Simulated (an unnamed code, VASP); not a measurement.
One calculation of GePt, two programs

```
CELL_PARAMETERS angstrom
5.71900 0.00000 0.00000
0.00000 3.69700 0.00000
0.00000 0.00000 6.08400
ATOMIC_POSITIONS crystal
Ge 0.18500 0.25000 0.59000
Ge 0.31500 0.75000 0.09000
Ge 0.68500 0.25000 0.91000
Ge 0.81500 0.75000 0.41000
Pt 0.99950 0.25000 0.19080
Pt 0.50050 0.75000 0.69080
Pt 0.49950 0.25000 0.30920
Pt 0.00050 0.75000 0.80920
```

Alike in both runs: task single point; functional PBE; k mesh 6 × 8 × 6; occupations gaussian, width 0.1 eV; no spin polarisation.

```csv
,VASP,unnamed code
version,VASP 6.6.1,unnamed code
potentials or method,"VASP PAW PBE potentials, release 64 (Ge_d, Pt)","scalar-relativistic, plane waves, PAW"
plane-wave cutoff (eV),520,420
valence electrons in the cell,96,128
```

```csv
,VASP,unnamed code,unnamed code less VASP
gap on the k mesh at the Fermi level (eV),none,none,-
pressure (GPa),8.3,8.3,-0.01
"traceless stress, the component that is largest in VASP (GPa)",-0.36,-0.36,+0.007
rms of the force components (eV/Å),0.052,0.051,-0.0010
```

Atom by atom the forces differ by 0.002 eV/Å (rms over components). A gap of «none» marks a metal or a gap that the smearing closes. VASP's potentials hold 96 valence electrons a cell and the unnamed code's 128, so a difference there can come from the potentials and not from the codes.

Neither program's run includes spin-orbit coupling.

Cost of the runs:

|  | VASP | unnamed code |
| --- | --- | --- |
| wall time | not given | 13 s |
| run on | 1 core | 4 threads |
| processor | Intel Xeon 8259CL | Arm Neoverse V1 |
| launch command | `mpirun -np 1 vasp_std > vasp.out` | `dft run input.yaml --threads 4 --pin off --max-ram 10240MiB --backend cpu --events-out ev --progress --plain --runs-dir out` |

Each time is that of a single run on a shared host, so it is rough. A run may also have computed things that aren't shown. The unnamed code was a development build. These times show the scale of the cost.
